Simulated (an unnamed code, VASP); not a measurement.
## MgCd2S3 in VASP and in the unnamed code

INCAR

```
SYSTEM = MgCd2S3
ALGO     = Normal         ! electronic algorithm
EDIFF    = 1E-7           ! SCF threshold, eV
EDIFFG   = -0.04          ! ionic threshold
ENCUT    = 600            ! plane-wave cutoff, eV
GGA      = PE             ! functional
IBRION   = 2              ! ionic algorithm
ISIF     = 3              ! what is computed and relaxed
ISMEAR   = 0              ! smearing method
LASPH    = .True.         ! aspherical terms in the spheres
LCHARG   = .False.        ! write CHGCAR
LREAL    = .False.        ! projectors in reciprocal space
LWAVE    = .False.        ! write WAVECAR
NELM     = 80             ! most SCF steps
NSW      = 90             ! ionic steps
PREC     = Accurate       ! precision mode
SIGMA    = 0.1            ! smearing width, eV
```

The input KPOINTS:

```
k-points
0
Gamma
  6 6 2
  0 0 0
```

File POSCAR:

```
MgCd2S3
1.0
    4.7692145100      0.0000000000      0.0000000000
   -2.3846072600      4.1302609200      0.0000000000
    0.0000000000      0.0000000000      7.6854040800
Mg Cd S
1 2 3
Direct
    0.0000000000      0.0000000000      0.0000000000
    0.3333333300      0.6666666700      0.2586412700
    0.6666666700      0.3333333300      0.7413587300
    0.0000000000      0.0000000000      0.5000000000
    0.6666666700      0.3333333300      0.3570564700
    0.3333333300      0.6666666700      0.6429435300
```

Input for the unnamed code:

```yaml
crystal:
  lattice:
    - [4.76921451, 0.0, 0.0]
    - [-2.38460726, 4.13026092, 0.0]
    - [0.0, 0.0, 7.68540408]
  atoms:
    - { symbol: Mg, position: [0.0, 0.0, 0.0] }
    - { symbol: Cd, position: [0.33333333, 0.66666667, 0.25864127] }
    - { symbol: Cd, position: [0.66666667, 0.33333333, 0.74135873] }
    - { symbol: S, position: [0.0, 0.0, 0.5] }
    - { symbol: S, position: [0.66666667, 0.33333333, 0.35705647] }
    - { symbol: S, position: [0.33333333, 0.66666667, 0.64294353] }
basis:
  ecutwfc: 420
kpoints:
  mp_grid: { grid: [6, 6, 2] }
hamiltonian:
  xc: pbe
scf:
  occupations: { method: gaussian, width: 0.1 }
  lower_state_search: "off"
output:
  forces: true
  stress: true
  eigenvalues: true
relax:
  adjacent_minimum: "off"
  f_tol: 0.04
  max_steps: 70
  cell: { stress_tol: 0.4 }
```

Change from the starting cell: species swapped into the Li3LaSb2 type (P-3m1, No. 164).

Alike in both runs: task relaxation of cell and atoms; functional PBE; k mesh 6 × 6 × 2; occupations gaussian, width 0.1 eV; no spin polarisation.

|  | VASP | unnamed code |
| --- | --- | --- |
| version | VASP 6.6.1 | unnamed code |
| potentials or method | VASP PAW PBE potentials, release 64 (Mg, Cd, S), cutoff 600 eV | scalar-relativistic, plane waves, PAW |
| valence electrons in the cell | 44 | 68 |

```csv
,VASP,unnamed code,unnamed code less VASP
"gap on the k mesh at the Fermi level, each at its own relaxed structure (eV)",0.90,0.92,+0.024
relaxed volume (Å³/atom),19.88,19.82,-0.057
relaxed length of the cell vector where the two differ most in proportion (Å),9.388,9.367,-0.0213
```

VASP's potentials hold 44 valence electrons a cell and the unnamed code's 68, so a difference there can come from the potentials and not from the codes.

Noted on VASP's run: the volume moved by over 15 %.

Cost of the runs:

- unnamed code: 131 s of wall time on 1 thread of an Intel Xeon at 2.5 GHz (Skylake/Cascade Lake), started by `dft run input.yaml --threads 1 --pin off --max-ram 2560MiB --backend cpu --events-out ev --progress --plain --runs-dir out`.

Each time is that of a single run on a shared host, so it is rough. The unnamed code's time covers its whole relaxation, of 17 steps. The unnamed code was a development build. These times show the scale of the cost.
